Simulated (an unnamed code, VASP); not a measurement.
AlNi2: VASP beside the unnamed code

Contents of INCAR:

```
SYSTEM = AlNi2
ALGO     = Fast           ! electronic algorithm
EDIFF    = 1E-6           ! SCF threshold, eV
ENCUT    = 520            ! plane-wave cutoff, eV
GGA      = PS             ! functional
ISIF     = 2              ! what is computed and relaxed
ISMEAR   = 0              ! smearing method
LASPH    = .TRUE.         ! aspherical terms in the spheres
LCHARG   = .FALSE.        ! write CHGCAR
LREAL    = .FALSE.        ! projectors in reciprocal space
LWAVE    = .FALSE.        ! write WAVECAR
NBANDS   = 32             ! bands
NELM     = 80             ! most SCF steps
PREC     = Accurate       ! precision mode
SIGMA    = 0.1            ! smearing width, eV
```

Contents of KPOINTS:

```
k-points
0
G
  4 4 2
  0 0 0
```

File POSCAR:

```
AlNi2
1.0
    3.8833997290      0.0035951518      0.0418942255
   -1.9385863717      3.3884637583     -0.0471705976
    0.0517010489     -0.0373684394      4.8005580549
Al Ni
2 4
Direct
    0.2941537104      0.6632884256      0.2007235568
    0.6449110229      0.3381219655      0.7998074840
    0.3446027989      0.6667203775      0.6613333698
    0.6806524236      0.3508336496      0.3190820269
    0.0036351624      0.0115259456      0.5067817283
   -0.0113019179     -0.0137502413      0.0178130097
```

Input for the unnamed code:

```yaml
crystal:
  lattice:
    - [3.883399729, 0.0035951518, 0.0418942255]
    - [-1.9385863717, 3.3884637583, -0.0471705976]
    - [0.0517010489, -0.0373684394, 4.8005580549]
  atoms:
    - { symbol: Al, position: [0.2941537104, 0.6632884256, 0.2007235568] }
    - { symbol: Al, position: [0.6449110229, 0.3381219655, 0.799807484] }
    - { symbol: Ni, position: [0.3446027989, 0.6667203775, 0.6613333698] }
    - { symbol: Ni, position: [0.6806524236, 0.3508336496, 0.3190820269] }
    - { symbol: Ni, position: [0.0036351624, 0.0115259456, 0.5067817283] }
    - { symbol: Ni, position: [-0.0113019179, -0.0137502413, 0.0178130097] }
basis:
  ecutwfc: 420
kpoints:
  mp_grid: { grid: [4, 4, 2] }
hamiltonian:
  xc: pbesol
scf:
  occupations: { method: gaussian, width: 0.1 }
output:
  forces: true
  stress: true
  eigenvalues: true
```

Change from the starting cell: kmesh displaced: [4, 4, 2] Gamma-centred.

Alike in both runs: task single point; functional PBEsol; k mesh 4 × 4 × 2; occupations gaussian, width 0.1 eV; no spin polarisation.

```csv
,VASP,unnamed code
version,VASP 6.6.1,unnamed code
potentials or method,"VASP PAW PBE potentials, release 64 (Al, Ni), cutoff 520 eV","scalar-relativistic, plane waves, PAW"
valence electrons in the cell,46,78
```

VASP gave:

```
gap on the k mesh at the Fermi level (eV)                     : none
pressure (GPa)                                                : 16.7
traceless stress, the component that is largest in VASP (GPa) : 2.57
rms of the force components (eV/Å)                            : 0.958
```

Problem. Which values does the unnamed code return?

Solution. gap on the k mesh at the Fermi level (eV): none; pressure (GPa): 16.7; traceless stress, the component that is largest in VASP (GPa): 2.58; rms of the force components (eV/Å): 0.955.

VASP's potentials were made for PBE, not for PBEsol. Atom by atom the forces differ by 0.005 eV/Å (rms over components). A gap of «none» marks a metal or a gap that the smearing closes. VASP's potentials hold 46 valence electrons a cell and the unnamed code's 78, so a difference there can come from the potentials and not from the codes.

The k mesh is coarse, so the values compare programs but aren't converged.

Cost of the runs:

- unnamed code: 9 s of wall time on 1 thread of an Arm Neoverse N1, started by `dft run input.yaml --threads 1 --pin off --max-ram 2560MiB --backend cpu --events-out ev --progress --plain --runs-dir out`.

Each time is that of a single run on a host shared with other jobs, which can slow it. A time includes anything else that the run computed. The unnamed code was a development build. These times show the scale of the cost.
